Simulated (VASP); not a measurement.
# Tc (P6_3/mmc) in VASP: settings compared

The runs below take Tc through electric field gradients, single point, with PBE, PBEsol.

Program: VASP 6.6.1. These are calculated values, not measurements. Logs are shortened: lines on timing, memory, paths and dates and some standing lists are left out, and cuts for length are marked.

### 1 The cell of the first run

Symmetry: P6_3/mmc, No. 194, hexagonal system. Conventional cell: a = 2.685 Å, b = 2.685 Å, c = 4.309 Å, α = 90.00°, β = 90.00°, γ = 120.00°. Tc (site symmetry -6m2) has 12 Tc at 2.65 to 2.68 Å within 3.5 Å.

### 2 Electric field gradients, PBE (13.45 Å³/atom)

File INCAR:

```
ALGO = Normal
EDIFF = 1E-8
ENCUT = 520
GGA = PE
ISIF = 2
ISMEAR = -1
LASPH = T
LCHARG = F
LEFG = T
LREAL = F
LWAVE = F
NBANDS = 20
NELM = 80
PREC = Accurate
SIGMA = 0.08
```

File KPOINTS:

```
k-points
0
Gamma
  17 17 9
```

File POSCAR:

```
Tc
1.0
    2.6845419187      0.0000000000      0.0000000000
   -1.3422709594      2.3248814992      0.0000000000
    0.0000000000      0.0000000000      4.3089834395
Tc
2
Direct
    0.3333333333      0.6666666667      0.2500000000
    0.6666666667      0.3333333333      0.7500000000
```

Potentials or basis: VASP PAW PBE potentials, release 64 (Tc_pv).

Launch:

```console
cat potpaw_PBE.64/Tc_pv/POTCAR > POTCAR
mpirun -np 1 vasp_std > vasp.out
```

OUTCAR:

```text
EDIFF = 1E-8
   ENCUT = 520
   GGA = PE
   ISIF = 2
   ISMEAR = -1
   LASPH = T
   LREAL = F
   NELM = 80
   PREC = Accurate

 ion  position               nearest neighbor table
   1  0.333  0.667  0.250-   2 2.65   2 2.65   2 2.65   2 2.65   2 2.65   2 2.65
   2  0.667  0.333  0.750-   1 2.65   1 2.65   1 2.65   1 2.65   1 2.65   1 2.65

  LATTYP: Found a hexagonal cell.
 ALAT       =     2.6845419187
 C/A-ratio  =     1.6051093892

  Lattice vectors:

 A1 = (   2.6845419187,   0.0000000000,   0.0000000000)
 A2 = (  -1.3422709594,   2.3248814992,   0.0000000000)
 A3 = (   0.0000000000,   0.0000000000,   4.3089834395)

Analysis of symmetry for initial positions (statically):
=====================================================================
 Subroutine PRICEL returns:
 Original cell was already a primitive cell.

 Routine SETGRP: Setting up the symmetry group for a
 hexagonal supercell.

 Subroutine GETGRP returns: Found 24 space group operations
 (whereof 12 operations were pure point group operations)
 out of a pool of 24 trial point group operations.

The static configuration has the point symmetry D_3d.
 The point group associated with its full space group is D_6h.

Analysis of symmetry for dynamics (positions and initial velocities):
=====================================================================
 Subroutine PRICEL returns:
 Original cell was already a primitive cell.

 Routine SETGRP: Setting up the symmetry group for a
 hexagonal supercell.

 Subroutine GETGRP returns: Found 24 space group operations
 (whereof 12 operations were pure point group operations)
 out of a pool of 24 trial point group operations.

The dynamic configuration has the point symmetry D_3d.
 The point group associated with its full space group is D_6h.

 Subroutine INISYM returns: Found 24 space group operations
 (whereof 12 operations are pure point group operations),
 and found     1 'primitive' translations

----------------------------------------------------------------------------------------

                                     Primitive cell

  volume of cell :      26.8934

  direct lattice vectors                    reciprocal lattice vectors
     2.684541919  0.000000000  0.000000000     0.372503030  0.215064725  0.000000000
    -1.342270959  2.324881499  0.000000000     0.000000000  0.430129450  0.000000000
     0.000000000  0.000000000  4.308983440     0.000000000  0.000000000  0.232073299

  length of vectors
     2.684541919  2.684541919  4.308983440     0.430129450  0.430129450  0.232073299

  position of ions in fractional coordinates (direct lattice)
     0.333333333  0.666666667  0.250000000
     0.666666667  0.333333333  0.750000000

  ion indices of the primitive-cell ions
   primitive index   ion index
                 1           1
                 2           2

----------------------------------------------------------------------------------------

 KPOINTS: k-points

Automatic generation of k-mesh.
 Grid dimensions read from file:
 generate k-points for:   17   17    9

 Generating k-lattice:

  Cartesian coordinates                     Fractional coordinates (reciprocal lattice)
     0.021911943  0.012650866  0.000000000     0.058823529  0.000000000  0.000000000
     0.000000000  0.025301732  0.000000000     0.000000000  0.058823529  0.000000000
     0.000000000  0.000000000  0.025785922     0.000000000  0.000000000  0.111111111

  Length of vectors
     0.025301732  0.025301732  0.025785922

  Shift w.r.t. Gamma in fractional coordinates (k-lattice)
     0.000000000  0.000000000  0.000000000

 Subroutine IBZKPT returns following result:
 ===========================================

 Found    165 irreducible k-points:

 Following reciprocal coordinates:
            Coordinates               Weight
  0.000000  0.000000  0.000000      1.000000
  0.058824  0.000000  0.000000      6.000000
  0.117647  0.000000  0.000000      6.000000
  0.176471 -0.000000  0.000000      6.000000
  0.235294  0.000000  0.000000      6.000000
  0.294118 -0.000000  0.000000      6.000000
[... 16 lines left out ...]
  0.411765  0.117647  0.000000     12.000000
  0.176471  0.176471  0.000000      6.000000
 [... further k-points ...]
   k-points           NKPTS =    165   k-points in BZ     NKDIM =    165   number of bands    NBANDS=     20
   number of dos      NEDOS =    301   number of ions     NIONS =      2
   total plane-waves  NPLWV =  12800
   dimension x,y,z NGX =    20 NGY =   20 NGZ =   32
   dimension x,y,z NGXF=    40 NGYF=   40 NGZF=   64
   ions per type =               2
   NGX,Y,Z   is equivalent  to a cutoff of  12.39, 12.39, 12.35 a.u.
   NGXF,Y,Z  is equivalent  to a cutoff of  24.77, 24.77, 24.69 a.u.
 SYSTEM =  unknown system
   PREC   = accura    normal or accurate (medium, high low for compatibility)
   ISTART =      0    job   : 0-new  1-cont  2-samecut
   ICHARG =      2    charge: 1-file 2-atom 10-const
   ISPIN  =      1    spin polarized calculation?
   LNONCOLLINEAR =      F non collinear calculations
   LSORBIT =      F    spin-orbit coupling
   LASPH  =      T    aspherical Exc in radial PAW
   ENCUT  =  520.0 eV  38.22 Ry    6.18 a.u.   4.99  4.99  8.01*2*pi/ulx,y,z
   NELM   =     80;   NELMIN=  2; NELMDL= -5     # of ELM steps
   EDIFF  = 0.1E-07   stopping-criterion for ELM
   LREAL  =      F    real-space projection
   EDIFFG = 0.1E-06   stopping-criterion for IOM
   NSW    =      0    number of steps for IOM
   IBRION =     -1    ionic relax: 0-MD 1-quasi-New 2-CG
   NFREE  =      0    steps in history (QN), initial steepest desc. (CG)
   ISIF   =      2    stress and relaxation
   ISYM   =      2    0-nonsym 1-usesym 2-fastsym
   POTIM  = 0.5000    time-step for ionic-motion
   TEBEG  =    0.0;   TEEND  =   0.0 temperature during run
   PSTRESS=    0.0 pullay stress
   NELECT =      26.0000    total number of electrons
   NUPDOWN=      -1.0000    fix difference up-down
   EMIN   =  10.00;   EMAX   =-10.00  energy-range for DOS
   EFERMI =   0.00;   METHOD = LEGACY
   ISMEAR =    -1;   SIGMA  =   0.08  broadening in eV -4-tet -1-fermi 0-gaus
   EFERMI_NEDOS =   21; number of points for ismear=-14 and -15
   IALGO  =     38    algorithm
   IMIX   =      4    mixing-type and parameters
     AMIX     =   0.40;   BMIX     =  1.00
     AMIX_MAG =   1.60;   BMIX_MAG =  1.00
  volume/ion in A,a.u.               =      13.45        90.74
  Fermi-wavevector in a.u.,A,eV,Ry     =   1.618766  3.059024 35.652740  2.620402
  Thomas-Fermi vector in A             =   2.712976
   LORBIT       =      0    0 simple, 1 ext, 2 COOP (PROOUT), +10 PAW based schemes
   GGA     = PE    functional components
   LHFCALC =     F    Hartree Fock is set to
   AEXX    =    0.0000 exact exchange contribution
   IVDW    =     0    specifies the selected vdW correction
   LEPSILON=     F    determine dielectric tensor
   LRPA    =     F    only Hartree local field effects (RPA)
 non-spin polarized calculation
  energy-cutoff  :      520.00
  volume of cell :       26.89
 maximum number of plane-waves:       744
 NGX is ok and might be reduce to    20

 number of electron      26.0000010 magnetization

 Free energy of the ion-electron system (eV)
  ---------------------------------------------------
  ext. energy  EPLUGINS =         0.00000000
  ---------------------------------------------------
  free energy    TOTEN  =       -20.58163967 eV

  energy without entropy =      -20.54262044  energy(sigma->0) =      -20.56213006

 E-fermi :  13.7353     XC(G=0): -14.1677

 val. band max:       13.7166782374   @ k =   0.1176   0.0588   0.1111
 cond. band min:      13.7521565493   @ k =   0.2353   0.1765   0.4444
 fundamental gap:      0.0354783119
 Fermi energy:        13.7353397134

 k-point     1 :       0.0000    0.0000    0.0000
  band No.  band energies     occupation
      1     -25.8905      2.00000
      2     -24.5350      2.00000
      3     -24.5350      2.00000
      4     -24.3116      2.00000
      5     -24.3116      2.00000
      6     -24.2701      2.00000
[... 12 lines left out ...]
     19      25.6539      0.00000
     20      28.0850      0.00000
[... 507 lines left out ...]
 k-point    24 :       0.1765    0.1765    0.0000
  band No.  band energies     occupation
      1     -25.4894      2.00000
      2     -25.1763      2.00000
      3     -25.1669      2.00000
      4     -24.7512      2.00000
      5     -24.5343      2.00000
      6     -24.4679      2.00000
[... 12 lines left out ...]
     19      25.1199      0.00000
     20      28.6531      0.00000

 [... further k-points ...]

------------------------ aborting loop because EDIFF is reached ----------------------------------------

  FORCE on cell =-STRESS in cart. coord.  units (eV):
  Direction    XX          YY          ZZ          XY          YZ          ZX
  --------------------------------------------------------------------------------------
  -------------------------------------------------------------------------------------
  Total        4.1544201      4.1544201      3.9697865     -0.0000000      0.0000000      0.0000000
  in kB      247.4999724    247.4999724    236.5004070     -0.0000000      0.0000000      0.0000000
  external PRESSURE =     243.8334506 kB  Pullay stress =       0.0000000 kB

 VOLUME and BASIS-vectors are now :
 -----------------------------------------------------------------------------
  energy-cutoff  :      520.00
  volume of cell :       26.89
      direct lattice vectors                 reciprocal lattice vectors
     2.684541919  0.000000000  0.000000000     0.372503030  0.215064725  0.000000000
    -1.342270959  2.324881499  0.000000000     0.000000000  0.430129450  0.000000000
     0.000000000  0.000000000  4.308983440     0.000000000  0.000000000  0.232073299

 POSITION                                       TOTAL-FORCE (eV/Angst)
 -----------------------------------------------------------------------------------
     -0.00000      1.54992      1.07725         0.000000     -0.000000      0.000000
      1.34227      0.77496      3.23174        -0.000000      0.000000      0.000000
 -----------------------------------------------------------------------------------
    total drift:                               -0.000000      0.000000     -0.000000

  FREE ENERGIE OF THE ION-ELECTRON SYSTEM (eV)
  ---------------------------------------------------
  free  energy   TOTEN  =       -20.5816396695 eV

  energy  without entropy=      -20.5426204418  energy(sigma->0) =      -20.56213006

 Electric field gradients (V/A^2)
---------------------------------------------------------------------
 ion       V_xx      V_yy      V_zz      V_xy      V_xz      V_yz
---------------------------------------------------------------------
   1       7.949     7.951   -15.900     0.001     0.000    -0.000
   2       7.949     7.951   -15.900     0.001    -0.000     0.000
---------------------------------------------------------------------

 Electric field gradients after diagonalization (V/A^2)
 (convention: |V_zz| > |V_xx| > |V_yy|)
----------------------------------------------------------------------
 ion       V_xx      V_yy      V_zz     asymmetry (V_yy - V_xx)/ V_zz
----------------------------------------------------------------------
   1       7.951     7.949   -15.900       0.000
   2       7.951     7.949   -15.900       0.000
----------------------------------------------------------------------

           NMR quadrupolar parameters

 Cq : quadrupolar parameter    Cq=e*Q*V_zz/h
 eta: asymmetry parameters     (V_yy - V_xx)/ V_zz
 Q  : nuclear electric quadrupole moment in mb (millibarn)
----------------------------------------------------------------------
 ion       Cq(MHz)       eta       Q (mb)
----------------------------------------------------------------------
   1      -0.038       0.000       1.000
   2      -0.038       0.000       1.000
----------------------------------------------------------------------
```

Run time: 27 s. Hardware: 1 thread of Intel Xeon 6975P-C (Granite Rapids), shared host; peak memory 0.19 GiB.

What came out:

```yaml
Free_energy: -20.5816 eV
Pressure: 24.4 GPa
Band_gap_on_the_k_mesh: zero (bands 13 and 14 overlap by 3.26 eV)
Largest_electric_field_gradient_by_atom: Tc -15.9 V/Å²
```

Levels at points of the mesh, in eV from the Fermi level:
```csv
k point,band 11,band 12,band 13,band 14,band 15,band 16
"(0.00, 0.00, 0.00)",-1.64,-0.92,-0.92,-0.14,-0.14,1.87
```

Electric field gradients, principal values (V/Å²):
| atom | least | middle | greatest (by size) |
| --- | --- | --- | --- |
| 1 Tc | 7.949 | 7.951 | -15.900 |
| 2 Tc | 7.949 | 7.951 | -15.900 |

Caveat: the cell stands under pressure; without QUAD_EFG the Cq values of the log hold for a quadrupole moment of 1 mb, not for the nuclei.

### 3 Electric field gradients, PBE

This run uses another cell than the first one, of 14.30 Å³/atom.

File INCAR:

```
SYSTEM = Tc
PREC     = Accurate       ! precision mode
ENCUT    = 520            ! plane-wave cutoff, eV
EDIFF    = 1E-8           ! SCF threshold, eV
ISMEAR   = -1             ! smearing method
SIGMA    = 0.08           ! smearing width, eV
LREAL    = .FALSE.        ! projectors in reciprocal space
LASPH    = .TRUE.         ! aspherical terms in the spheres
NELM     = 80             ! most SCF steps
ALGO     = Normal         ! electronic algorithm
ISIF     = 2              ! what is computed and relaxed
LWAVE    = .FALSE.        ! write WAVECAR
LCHARG   = .FALSE.        ! write CHGCAR
GGA      = PE             ! functional
LEFG     = .TRUE.       
NBANDS   = 20             ! bands
```

File KPOINTS:

```
Automatic mesh
0
G
  17 17 9
  0 0 0
```

File POSCAR:

```
Tc
1.0
    2.7400001704      0.0000000000      0.0000000000
   -1.3700000852      2.3729097540      0.0000000000
    0.0000000000      0.0000000000      4.3980000000
Tc
2
Direct
    0.3333333333      0.6666666667      0.2500000000
    0.6666666667      0.3333333333      0.7500000000
```

Potentials or basis: VASP PAW PBE potentials, release 64 (Tc_pv).

Launch:

```console
cat potpaw_PBE.64/Tc_pv/POTCAR > POTCAR
mpirun -np 1 vasp_std > vasp.out
```

OUTCAR:

```text
SYSTEM = Tc
   PREC = Accurate
   ENCUT = 520
   EDIFF = 1E-8
   ISMEAR = -1
   LREAL = .FALSE.
   LASPH = .TRUE.
   NELM = 80
   ISIF = 2
   GGA = PE

 ion  position               nearest neighbor table
   1  0.333  0.667  0.250-   2 2.71   2 2.71   2 2.71   2 2.71   2 2.71   2 2.71
   2  0.667  0.333  0.750-   1 2.71   1 2.71   1 2.71   1 2.71   1 2.71   1 2.71

  LATTYP: Found a hexagonal cell.
 ALAT       =     2.7400001704
 C/A-ratio  =     1.6051093892

  Lattice vectors:

 A1 = (   2.7400001704,   0.0000000000,   0.0000000000)
 A2 = (  -1.3700000852,   2.3729097540,   0.0000000000)
 A3 = (   0.0000000000,   0.0000000000,   4.3980000000)

Analysis of symmetry for initial positions (statically):
=====================================================================
 Subroutine PRICEL returns:
 Original cell was already a primitive cell.

 Routine SETGRP: Setting up the symmetry group for a
 hexagonal supercell.

 Subroutine GETGRP returns: Found 24 space group operations
 (whereof 12 operations were pure point group operations)
 out of a pool of 24 trial point group operations.

The static configuration has the point symmetry D_3d.
 The point group associated with its full space group is D_6h.

Analysis of symmetry for dynamics (positions and initial velocities):
=====================================================================
 Subroutine PRICEL returns:
 Original cell was already a primitive cell.

 Routine SETGRP: Setting up the symmetry group for a
 hexagonal supercell.

 Subroutine GETGRP returns: Found 24 space group operations
 (whereof 12 operations were pure point group operations)
[... 156 lines left out ...]

 k-point     1 :       0.0000    0.0000    0.0000
  band No.  band energies     occupation
      1     -26.7887      2.00000
      2     -25.6797      2.00000
      3     -25.6797      2.00000
      4     -25.4939      2.00000
      5     -25.4939      2.00000
      6     -25.4569      2.00000
[... 541 lines left out ...]
     19      23.2935      0.00000
     20      26.7621      0.00000

 [... further k-points ...]

------------------------ aborting loop because EDIFF is reached ----------------------------------------

  FORCE on cell =-STRESS in cart. coord.  units (eV):
  Direction    XX          YY          ZZ          XY          YZ          ZX
  --------------------------------------------------------------------------------------
  -------------------------------------------------------------------------------------
  Total        0.5124691      0.5124691      0.2974372     -0.0000000      0.0000000      0.0000000
  in kB       28.7138371     28.7138371     16.6655194     -0.0000000      0.0000000      0.0000000
  external PRESSURE =      24.6977312 kB  Pullay stress =       0.0000000 kB

 VOLUME and BASIS-vectors are now :
 -----------------------------------------------------------------------------
  energy-cutoff  :      520.00
  volume of cell :       28.59
      direct lattice vectors                 reciprocal lattice vectors
     2.740000170  0.000000000  0.000000000     0.364963481  0.210711764  0.000000000
    -1.370000085  2.372909754  0.000000000     0.000000000  0.421423528  0.000000000
     0.000000000  0.000000000  4.398000000     0.000000000  0.000000000  0.227376080

 POSITION                                       TOTAL-FORCE (eV/Angst)
 -----------------------------------------------------------------------------------
     -0.00000      1.58194      1.09950         0.000000      0.000000      0.000000
      1.37000      0.79097      3.29850        -0.000000     -0.000000      0.000000
 -----------------------------------------------------------------------------------
    total drift:                               -0.000000      0.000000     -0.000000

  FREE ENERGIE OF THE ION-ELECTRON SYSTEM (eV)
  ---------------------------------------------------
  free  energy   TOTEN  =       -20.7201474145 eV

  energy  without entropy=      -20.6781738833  energy(sigma->0) =      -20.69916065

 Electric field gradients (V/A^2)
---------------------------------------------------------------------
 ion       V_xx      V_yy      V_zz      V_xy      V_xz      V_yz
---------------------------------------------------------------------
   1       8.074     8.076   -16.150     0.001     0.000    -0.000
   2       8.074     8.076   -16.150     0.001    -0.000     0.000
---------------------------------------------------------------------

 Electric field gradients after diagonalization (V/A^2)
 (convention: |V_zz| > |V_xx| > |V_yy|)
----------------------------------------------------------------------
 ion       V_xx      V_yy      V_zz     asymmetry (V_yy - V_xx)/ V_zz
----------------------------------------------------------------------
   1       8.077     8.073   -16.150       0.000
   2       8.077     8.073   -16.150       0.000
----------------------------------------------------------------------

           NMR quadrupolar parameters

 Cq : quadrupolar parameter    Cq=e*Q*V_zz/h
 eta: asymmetry parameters     (V_yy - V_xx)/ V_zz
 Q  : nuclear electric quadrupole moment in mb (millibarn)
----------------------------------------------------------------------
 ion       Cq(MHz)       eta       Q (mb)
----------------------------------------------------------------------
   1      -0.039       0.000       1.000
   2      -0.039       0.000       1.000
----------------------------------------------------------------------
```

stdout:

```text
POSCAR found type information on POSCAR Tc
 POSCAR found :  1 types and       2 ions
 scaLAPACK will be used
 LDA part: xc-table for (Slater+PW92), standard interpolation
 POSCAR, INCAR and KPOINTS ok, starting setup
 FFT: planning ... GRIDC
 FFT: planning ... GRID_SOFT
 FFT: planning ... GRID
 WAVECAR not read
 entering main loop
ion   1

ion   2
```

Wall time 30 s (1 thread of Intel Xeon 6975P-C (Granite Rapids), shared host); peak memory 0.18 GiB.

What came out:

```yaml
Free_energy: -20.7201 eV
Pressure: 2.5 GPa
Band_gap_on_the_k_mesh: zero (bands 13 and 14 overlap by 3.04 eV)
Largest_electric_field_gradient_by_atom: Tc -16.1 V/Å²
```

Stress tensor (GPa, compression positive):
```
2.87 0.00 0.00
0.00 2.87 0.00
0.00 0.00 1.67
```

Levels at points of the mesh, in eV from the Fermi level:
```csv
k point,band 11,band 12,band 13,band 14,band 15,band 16
"(0.00, 0.00, 0.00)",-1.48,-0.83,-0.83,-0.11,-0.11,1.68
```

Electric field gradients, principal values (V/Å²):
| atom | least | middle | greatest (by size) |
| --- | --- | --- | --- |
| 1 Tc | 8.073 | 8.077 | -16.150 |
| 2 Tc | 8.073 | 8.077 | -16.150 |

Caveat: without QUAD_EFG the Cq values of the log hold for a quadrupole moment of 1 mb, not for the nuclei.

[end of part 1 of 2]

The gap in the log of VASP goes by the Fermi energy; the results here count the filled bands.